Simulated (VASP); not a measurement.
# Zn27Se27O (a cell with a defect) in VASP: single point with PBE

Aim: the single point of Zn27Se27O (a cell with a defect) with PBE.

Program: VASP 6.6.1. These are calculated values, not measurements. Logs are shortened: lines on timing, memory, paths and dates and some standing lists are left out, and cuts for length are marked.

## 1. The cell of the first run

The cell holds a defect, 55 atoms: a = 12.017 Å, b = 12.017 Å, c = 12.017 Å, α = 60.00°, β = 60.00°, γ = 60.00°.

## 2. Single point, PBE

The input, INCAR:

```
SYSTEM = Zn27Se27O
  PREC = Accurate
  ENCUT = 520
  EDIFF = 1E-6
  ISMEAR = -1
  SIGMA = 0.01
  LREAL = Auto
  LASPH = .TRUE.
  NELM = 120
  ALGO = Normal
  ISIF = 2
  LWAVE = .FALSE.
  LCHARG = .FALSE.
  GGA = PE
  NBANDS = 279
  NELECT = 494.0
  GGA_COMPAT = .FALSE.
```

The input, KPOINTS:

```
Automatic mesh
0
Gamma
  1 1 1
  0.25 0.25 0.25
```

The input, POSCAR:

```
Zn27Se27O
1.0
    0.0000000000      8.4973275000      8.4973275000
    8.4973275000      0.0000000000      8.4973275000
    8.4973275000      8.4973275000      0.0000000000
Zn Se O
27 27 1
Direct
   -0.0003977721     -0.0265364610     -0.0226234660
    0.0058169466      0.0095137559      0.3226597421
    0.0046271607     -0.0193231931      0.6920628280
    0.0040050828      0.3275449252      0.0034453774
    0.0044175066      0.3377293626      0.3252369642
   -0.0006315515      0.3387936384      0.6637795825
    0.0091620571      0.6890553530     -0.0167891611
   -0.0001728190      0.6656786501      0.3478348340
   -0.0045779099      0.6614742106      0.6639414569
    0.3265516128      0.0053881647     -0.0004114235
    0.3309525848      0.0086980877      0.3255284088
    0.3355289060      0.0033479938      0.6610022975
    0.3314766908      0.3360879053     -0.0019050696
    0.3326355845      0.3358542436      0.3323363140
    0.3321030053      0.3345834323      0.6658923056
    0.3338345497      0.6652348635      0.0025463888
    0.3331762251      0.6715593226      0.3304312444
    0.3434222701      0.6648173205      0.6508524592
    0.6760473808     -0.0028626648     -0.0054638355
    0.6692056414      0.0029022654      0.3298322325
    0.6675171105      0.0024682466      0.6649636018
    0.6686908325      0.3314323239      0.0004276639
    0.6674447348      0.3355124891      0.3326347608
    0.6690359410      0.3313510630      0.6650889353
    0.6663938162      0.6678687505      0.0022577099
    0.6733493560      0.6691807512      0.3270707172
    0.6574126394      0.6695815243      0.6700950975
    0.0783128578      0.0791870150      0.0743538483
    0.0823040538      0.0887361938      0.4155112887
    0.0932576154      0.0996105540      0.7326104002
    0.0820023707      0.4272722218      0.0753572226
    0.0826784657      0.4184121419      0.4163221907
    0.0821214670      0.4145957656      0.7516400892
    0.0933493501      0.7325663275      0.1082994624
    0.0835339111      0.7575224093      0.4161161259
    0.1041163825      0.7356114025      0.7164816232
    0.4197978129      0.0858641143      0.0755120360
    0.4198418856      0.0853265924      0.4108064565
    0.4181458817      0.0839019680      0.7470328171
    0.4193770335      0.4150776818      0.0814537277
    0.4160874699      0.4200145869      0.4146953851
    0.4204287171      0.4152290823      0.7464573420
    0.4177790605      0.7529141957      0.0797720813
    0.4251970399      0.7564829648      0.4029170936
    0.4083211457      0.7515636534      0.7499555007
    0.7504174695      0.0838968487      0.0820868679
    0.7520700479      0.0851870779      0.4141616879
    0.7519609548      0.0847662397      0.7445876954
    0.7508965613      0.4170617173      0.0822645708
    0.7520765205      0.4187758445      0.4143343304
    0.7480512549      0.4185933165      0.7491899659
    0.7525184830      0.7476354183      0.0818010133
    0.7488396205      0.7515239939      0.4193840357
    0.7458954595      0.7505814034      0.7502432971
   -0.0091089816      0.8786934480      0.8874321956
```

Potentials or basis: VASP PAW PBE potentials, release 64 (Zn, Se, O).

Launch:

```console
> cat potpaw_PBE.64/Zn/POTCAR potpaw_PBE.64/Se/POTCAR potpaw_PBE.64/O/POTCAR > POTCAR
> mpirun -np 1 vasp_std > vasp.out
```

OUTCAR:

```text
SYSTEM = Zn27Se27O
   PREC = Accurate
   ENCUT = 520
   EDIFF = 1E-6
   ISMEAR = -1
   LREAL = Auto
   LASPH = .TRUE.
   NELM = 120
   ISIF = 2
   GGA = PE
   NELECT = 494.0

 ion  position               nearest neighbor table
   1  1.000  0.973  0.977-  55 1.98  34 2.47  30 2.48  46 2.50  28 2.77
   2  0.006  0.010  0.323-  29 2.44  28 2.45  35 2.47  47 2.49
   3  0.005  0.981  0.692-  55 1.99  30 2.48  36 2.48  48 2.50  29 2.72
   4  0.004  0.328  0.003-  28 2.45  31 2.46  33 2.47  49 2.48
   5  0.004  0.338  0.325-  29 2.44  31 2.45  32 2.45  50 2.48
   6  0.999  0.339  0.664-  30 2.35  33 2.42  32 2.43  51 2.47
   7  0.009  0.689  0.983-  55 1.92  34 2.53  52 2.53  31 2.57  36 2.66
   8  1.000  0.666  0.348-  34 2.36  35 2.40  32 2.43  53 2.47
   9  0.995  0.661  0.664-  36 2.33  33 2.42  35 2.44  54 2.45
  10  0.327  0.005  1.000-  28 2.44  37 2.45  43 2.48  39 2.48
  11  0.331  0.009  0.326-  29 2.44  37 2.45  38 2.46  44 2.48
  12  0.336  0.003  0.661-  30 2.38  39 2.45  38 2.45  45 2.47
  13  0.331  0.336  0.998-  31 2.45  40 2.46  37 2.46  42 2.47
[... 39 lines left out ...]
  53  0.749  0.752  0.419-  26 2.46  27 2.46   8 2.47  20 2.47
  54  0.746  0.751  0.750-  27 2.45   9 2.45  21 2.47  25 2.47
  55  0.991  0.879  0.887-   7 1.92   1 1.98   3 1.99

  LATTYP: Found a face centered cubic cell.
 ALAT       =    16.9946550000

  Lattice vectors:

 A1 = (   0.0000000000,   8.4973275000,   8.4973275000)
 A2 = (   8.4973275000,   0.0000000000,   8.4973275000)
 A3 = (   8.4973275000,   8.4973275000,   0.0000000000)

Analysis of symmetry for initial positions (statically):
=====================================================================
 Subroutine PRICEL returns:
 Original cell was already a primitive cell.

 Routine SETGRP: Setting up the symmetry group for a
 face centered cubic supercell.

 Subroutine GETGRP returns: Found  1 space group operations
 (whereof  1 operations were pure point group operations)
 out of a pool of 48 trial point group operations.

The static configuration has the point symmetry C_1 .

Analysis of symmetry for dynamics (positions and initial velocities):
=====================================================================
 Subroutine PRICEL returns:
 Original cell was already a primitive cell.

 Routine SETGRP: Setting up the symmetry group for a
 face centered cubic supercell.

 Subroutine GETGRP returns: Found  1 space group operations
 (whereof  1 operations were pure point group operations)
 out of a pool of 48 trial point group operations.

The dynamic configuration has the point symmetry C_1 .

 Subroutine INISYM returns: Found  1 space group operations
 (whereof  1 operations are pure point group operations),
 and found     1 'primitive' translations

----------------------------------------------------------------------------------------

                                     Primitive cell

  volume of cell :    1227.0918

  direct lattice vectors                    reciprocal lattice vectors
     0.000000000  8.497327500  8.497327500    -0.058842030  0.058842030  0.058842030
     8.497327500  0.000000000  8.497327500     0.058842030 -0.058842030  0.058842030
     8.497327500  8.497327500  0.000000000     0.058842030  0.058842030 -0.058842030

  length of vectors
    12.017035794 12.017035794 12.017035794     0.101917386  0.101917386  0.101917386

  position of ions in fractional coordinates (direct lattice)
     0.999602228  0.973463539  0.977376534
     0.005816947  0.009513756  0.322659742
     0.004627161  0.980676807  0.692062828
     0.004005083  0.327544925  0.003445377
     0.004417507  0.337729363  0.325236964
     0.999368449  0.338793638  0.663779582
[... 47 lines left out ...]
     0.745895459  0.750581403  0.750243297
     0.990891018  0.878693448  0.887432196

  ion indices of the primitive-cell ions
   primitive index   ion index
                 1           1
                 2           2
                 3           3
                 4           4
                 5           5
                 6           6
[... 47 lines left out ...]
                54          54
                55          55

----------------------------------------------------------------------------------------

 KPOINTS: Automatic mesh

Automatic generation of k-mesh.
 Grid dimensions read from file:
 generate k-points for:    1    1    1

 Generating k-lattice:

  Cartesian coordinates                     Fractional coordinates (reciprocal lattice)
    -0.058842030  0.058842030  0.058842030     1.000000000  0.000000000  0.000000000
     0.058842030 -0.058842030  0.058842030     0.000000000  1.000000000  0.000000000
     0.058842030  0.058842030 -0.058842030     0.000000000  0.000000000  1.000000000

  Length of vectors
     0.101917386  0.101917386  0.101917386

  Shift w.r.t. Gamma in fractional coordinates (k-lattice)
     0.250000000  0.250000000  0.250000000

 Subroutine IBZKPT returns following result:
 ===========================================

 Found      4 irreducible k-points:

 Following reciprocal coordinates:
            Coordinates               Weight
  0.250000  0.250000  0.250000      2.000000
  0.250000  0.000000  0.000000      2.000000
  0.000000  0.000000 -0.250000      2.000000
  0.000000  0.250000  0.000000      2.000000
   k-points           NKPTS =      4   k-points in BZ     NKDIM =      4   number of bands    NBANDS=    279
   number of dos      NEDOS =    301   number of ions     NIONS =     55
   total plane-waves  NPLWV = 729000
   dimension x,y,z NGX =    90 NGY =   90 NGZ =   90
   dimension x,y,z NGXF=   180 NGYF=  180 NGZF=  180
   ions per type =              27  27   1
   NGX,Y,Z   is equivalent  to a cutoff of  12.45, 12.45, 12.45 a.u.
   NGXF,Y,Z  is equivalent  to a cutoff of  24.90, 24.90, 24.90 a.u.
 SYSTEM =  Zn27Se27O
   PREC   = accura    normal or accurate (medium, high low for compatibility)
   ISTART =      0    job   : 0-new  1-cont  2-samecut
   ICHARG =      2    charge: 1-file 2-atom 10-const
   ISPIN  =      1    spin polarized calculation?
   LNONCOLLINEAR =      F non collinear calculations
   LSORBIT =      F    spin-orbit coupling
   LASPH  =      T    aspherical Exc in radial PAW
   ENCUT  =  520.0 eV  38.22 Ry    6.18 a.u.  22.34 22.34 22.34*2*pi/ulx,y,z
   NELM   =    120;   NELMIN=  2; NELMDL= -5     # of ELM steps
   EDIFF  = 0.1E-05   stopping-criterion for ELM
   LREAL  =      T    real-space projection
   EDIFFG = 0.1E-04   stopping-criterion for IOM
   NSW    =      0    number of steps for IOM
   IBRION =     -1    ionic relax: 0-MD 1-quasi-New 2-CG
   NFREE  =      0    steps in history (QN), initial steepest desc. (CG)
   ISIF   =      2    stress and relaxation
   ISYM   =      2    0-nonsym 1-usesym 2-fastsym
   POTIM  = 0.5000    time-step for ionic-motion
   TEBEG  =    0.0;   TEEND  =   0.0 temperature during run
   PSTRESS=    0.0 pullay stress
   NELECT =     494.0000    total number of electrons
   NUPDOWN=      -1.0000    fix difference up-down
   EMIN   =  10.00;   EMAX   =-10.00  energy-range for DOS
   EFERMI =   0.00;   METHOD = LEGACY
   ISMEAR =    -1;   SIGMA  =   0.01  broadening in eV -4-tet -1-fermi 0-gaus
   EFERMI_NEDOS =   21; number of points for ismear=-14 and -15
   IALGO  =     38    algorithm
   IMIX   =      4    mixing-type and parameters
     AMIX     =   0.40;   BMIX     =  1.00
     AMIX_MAG =   1.60;   BMIX_MAG =  1.00
  volume/ion in A,a.u.               =      22.31       150.56
  Fermi-wavevector in a.u.,A,eV,Ry     =   1.208810  2.284320 19.881134  1.461222
  Thomas-Fermi vector in A             =   2.344407
   LORBIT       =      0    0 simple, 1 ext, 2 COOP (PROOUT), +10 PAW based schemes
   GGA     = PE    functional components
   LHFCALC =     F    Hartree Fock is set to
   AEXX    =    0.0000 exact exchange contribution
   IVDW    =     0    specifies the selected vdW correction
   LEPSILON=     F    determine dielectric tensor
   LRPA    =     F    only Hartree local field effects (RPA)
 non-spin polarized calculation
  energy-cutoff  :      520.00
  volume of cell :     1227.09
 maximum number of plane-waves:     33081
 NGX is ok and might be reduce to    90
   NGX = 45   NGY = 45   NGZ = 45

 number of electron     494.0000005 magnetization

 Free energy of the ion-electron system (eV)
  ---------------------------------------------------
  ext. energy  EPLUGINS =         0.00000000
  ---------------------------------------------------
  free energy    TOTEN  =      -158.13196320 eV

  energy without entropy =     -158.13196320  energy(sigma->0) =     -158.13196320

 E-fermi :   2.6736     XC(G=0):  -9.3919

 val. band max:        2.4083214572   @ k =   0.0000   0.2500   0.0000
 cond. band min:       3.5863223260   @ k =   0.2500   0.0000   0.0000
 fundamental gap:      1.1780008688
 Fermi energy:         2.6736305256

 k-point     1 :       0.2500    0.2500    0.2500
  band No.  band energies     occupation
      1     -14.4131      2.00000
      2     -11.5613      2.00000
      3     -11.2510      2.00000
      4     -11.1079      2.00000
      5     -11.1037      2.00000
      6     -11.0980      2.00000
[... 251 lines left out ...]
    258       5.0544      0.00000
    259       5.1085      0.00000

 k-point     2 :       0.2500    0.0000    0.0000
  band No.  band energies     occupation
      1     -14.4131      2.00000
      2     -11.5643      2.00000
      3     -11.2425      2.00000
      4     -11.0997      2.00000
      5     -11.0974      2.00000
      6     -11.0836      2.00000
[... 251 lines left out ...]
    258       5.0814      0.00000
    259       5.0922      0.00000

 k-point     3 :       0.0000    0.0000   -0.2500
  band No.  band energies     occupation
      1     -14.4131      2.00000
      2     -11.5615      2.00000
      3     -11.2522      2.00000
      4     -11.1080      2.00000
      5     -11.1021      2.00000
      6     -11.0958      2.00000
[... 251 lines left out ...]
    258       5.0356      0.00000
    259       5.0962      0.00000

 k-point     4 :       0.0000    0.2500    0.0000
  band No.  band energies     occupation
      1     -14.4131      2.00000
      2     -11.5625      2.00000
      3     -11.2494      2.00000
      4     -11.1051      2.00000
      5     -11.1010      2.00000
      6     -11.0899      2.00000
[... 251 lines left out ...]
    258       5.0478      0.00000
    259       5.0991      0.00000
 [bands above 259 left out]

------------------------ aborting loop because EDIFF is reached ----------------------------------------

  FORCE on cell =-STRESS in cart. coord.  units (eV):
  Direction    XX          YY          ZZ          XY          YZ          ZX
  --------------------------------------------------------------------------------------
  -------------------------------------------------------------------------------------
  Total       44.2223104     43.6598134     43.7129502      1.6234632      0.3957091      1.0096070
  in kB       57.7397561     57.0053204     57.0746995      2.1197076      0.5166656      1.3182139
  external PRESSURE =      57.2732587 kB  Pullay stress =       0.0000000 kB

 VOLUME and BASIS-vectors are now :
 -----------------------------------------------------------------------------
  energy-cutoff  :      520.00
  volume of cell :     1227.09
      direct lattice vectors                 reciprocal lattice vectors
     0.000000000  8.497327500  8.497327500    -0.058842030  0.058842030  0.058842030
     8.497327500  0.000000000  8.497327500     0.058842030 -0.058842030  0.058842030
     8.497327500  8.497327500  0.000000000     0.058842030  0.058842030 -0.058842030

 POSITION                                       TOTAL-FORCE (eV/Angst)
 -----------------------------------------------------------------------------------
     16.57693     16.79904     16.76579        -0.252848     -0.140578     -0.147386
      2.82259      2.79117      0.13027        -0.047057     -0.026124      0.028067
     14.21382      5.92000      8.37245         0.002997      0.289659     -0.240495
      2.81253      0.06331      2.81729        -0.057970      0.021509     -0.030219
      5.63344      2.80118      2.90733        -0.090796      0.002204     -0.056243
      8.51919     14.13231     11.37080         0.015895     -0.041499      0.032730
[... 47 lines left out ...]
     12.75300     12.71318     12.71605         0.034574      0.028118      0.033307
     15.00735     15.96073     15.88647         0.969358     -0.395413      0.128390
 -----------------------------------------------------------------------------------
    total drift:                                0.005767      0.004799      0.020118

  FREE ENERGIE OF THE ION-ELECTRON SYSTEM (eV)
  ---------------------------------------------------
  free  energy   TOTEN  =      -158.1319631991 eV

  energy  without entropy=     -158.1319631991  energy(sigma->0) =     -158.13196320
```

Wall time 89 min (1 thread of Intel Xeon 8259CL, shared host); peak memory 1.9 GiB.

What came out:

| Quantity | Value |
| --- | --- |
| Free energy | -158.1320 eV |
| Largest force | 1.055 eV/Å |

Forces in eV/Å, atoms in the order of the input:
```
Zn  -0.253 -0.141 -0.147
Zn  -0.047 -0.026  0.028
Zn   0.003  0.290 -0.240
Zn  -0.058  0.022 -0.030
Zn  -0.091  0.002 -0.056
Zn   0.016 -0.041  0.033
Zn  -0.189 -0.221  0.180
Zn  -0.048 -0.039 -0.012
Zn  -0.105 -0.024  0.044
Zn   0.012 -0.054 -0.054
Zn  -0.014 -0.058 -0.070
Zn  -0.034 -0.005  0.016
Zn  -0.034 -0.039 -0.063
Zn  -0.032 -0.032 -0.031
Zn  -0.021 -0.025 -0.025
Zn  -0.040  0.010  0.010
Zn  -0.009 -0.033 -0.027
Zn  -0.021 -0.013 -0.066
Zn  -0.087  0.001 -0.013
Zn  -0.044 -0.024 -0.007
Zn  -0.024 -0.015 -0.008
Zn  -0.043 -0.006 -0.023
Zn  -0.034 -0.029 -0.029
Zn  -0.042 -0.016 -0.018
Zn  -0.021 -0.017 -0.018
Zn  -0.025 -0.032 -0.040
Zn  -0.026 -0.024 -0.015
Se   0.054  0.019  0.030
Se   0.089  0.152 -0.138
Se   0.044 -0.015  0.213
Se   0.067 -0.064  0.106
Se  -0.010  0.001  0.025
Se   0.028  0.037  0.013
Se  -0.089  0.123 -0.059
Se  -0.019 -0.089  0.013
Se  -0.067  0.211 -0.228
Se   0.018  0.030  0.019
Se   0.005  0.031  0.031
Se   0.027  0.065  0.045
Se   0.009  0.045  0.023
Se   0.030  0.029  0.026
Se  -0.002  0.056  0.037
Se   0.026  0.045  0.060
Se   0.035  0.031  0.017
Se   0.060  0.045  0.039
Se   0.018  0.034  0.049
Se   0.002  0.030  0.028
Se  -0.008  0.007  0.019
Se  -0.003  0.035  0.048
Se   0.009  0.024  0.026
Se   0.029  0.030  0.040
Se  -0.037  0.019  0.017
Se  -0.005  0.024  0.021
Se   0.035  0.028  0.033
O    0.969 -0.395  0.128
```

Levels at points of the mesh, in eV from the Fermi level:
```
           k point  band 245  band 246  band 247  band 248  band 249  band 250
(0.25, 0.25, 0.25)     -0.75     -0.47     -0.37      0.93      1.61      1.80
```

Caveat: the cell carries a net charge on a neutralising background, which shifts energy and pressure; the cell is charged against a uniform background, so pressure and absolute levels hang on convention.
